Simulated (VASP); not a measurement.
A run of VASP 6.6.1:

File INCAR:

```
SYSTEM = AgO
PREC = Accurate ; ENCUT = 520
EDIFF = 1E-6 ; ISMEAR = 0
SIGMA = 0.1 ; LREAL = .False.
LASPH = .True. ; NELM = 100
ALGO = Normal ; ISIF = 2
LWAVE = .False. ; LCHARG = .True.
GGA = PE ; LELF = .True.
LVHAR = .True. ; NBANDS = 16
```

File KPOINTS:

```
regular mesh
0
Gamma
  6 6 6
  0 0 0
```

The input POSCAR:

```
AgO
1.0
    0.0000000000      2.4080000000      2.4080000000
    2.4080000000      0.0000000000      2.4080000000
    2.4080000000      2.4080000000      0.0000000000
Ag O
1 1
Direct
    0.0000000000      0.0000000000      0.0000000000
    0.7500000000      0.7500000000      0.7500000000
```

Potentials or basis: VASP PAW PBE potentials, release 64 (Ag, O).

Run with:

```bash
$ cat potpaw_PBE.64/Ag/POTCAR potpaw_PBE.64/O/POTCAR > POTCAR
$ mpirun -np 1 vasp_std > vasp.out
```

Hardware: 1 thread of AMD EPYC 9R45 96-Core Processor (Zen 5) (shared host).

Task: How long does it take, and how much memory?

Result: Run time: 6.8 s on 1 thread of AMD EPYC 9R45 96-Core Processor (Zen 5) (shared host), peak memory 0.13 GiB. Counts: scf iterations 13, k points 16.
